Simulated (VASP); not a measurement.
Wanted: the native input for a VASP 6.6.1 run.

| Item | Value |
| --- | --- |
| Task | single point |
| Functional | PBEsol |
| Potentials or basis | VASP PAW PBE potentials, release 64 (Be, Ge_d, Sb) |
| Cutoff | 600 eV |
| k mesh | 6 × 6 × 4 |
| Occupations | fermi-dirac, width 0.02 eV |
| Spin | no spin polarisation |
| Dipole correction | no |
| Further INCAR settings | ALGO = Normal; EDIFF = 1e-06; NBANDS = 21 |

The structure of BeGeSb2 lies in POSCAR:

```
BeGeSb2
1.0
    4.1402637509      0.0000000000      0.0000000000
   -2.0701318755      3.5855735867      0.0000000000
    0.0000000000      0.0000000000      6.8599833423
Be Ge Sb
1 1 2
Direct
    0.3333333333      0.6666666667     -0.0224464889
    0.6666666667      0.3333333333      0.5215349370
    0.3333333333      0.6666666667      0.3465829828
    0.6666666667      0.3333333333      0.9043285691
```

These files were run (other wordings do the same):

INCAR

```
  PREC = Accurate
  ENCUT = 600
  EDIFF = 1E-6
  ISMEAR = -1
  SIGMA = 0.02
  LREAL = False
  LASPH = True
  NELM = 120
  ALGO = Normal
  ISIF = 2
  LWAVE = False
  LCHARG = True
  GGA = PS
  LELF = True
  LVHAR = True
  NBANDS = 21
  GGA_COMPAT = False
```

KPOINTS

```
Automatic mesh
0
Gamma
  6 6 4
```

Potentials or basis: VASP PAW PBE potentials, release 64 (Be, Ge_d, Sb).

Run with:

```sh
$ cat potpaw_PBE.64/Be/POTCAR potpaw_PBE.64/Ge_d/POTCAR potpaw_PBE.64/Sb/POTCAR > POTCAR
$ mpirun -np 1 vasp_std > vasp.out
```

It gave:

```yaml
Pressure: -0.8 GPa
Largest_force: 0.179 eV/Å
Band_gap_on_the_k_mesh: zero (bands 13 and 14 overlap by 0.51 eV)
```

Caveat: the PAW data sets were made with another functional, which shifts forces and pressure a little; spin-orbit coupling is left out, which moves the levels of the heavy elements.

Run time: 48 s on 1 thread of Intel Xeon 8481C (shared host), peak memory 0.29 GiB.
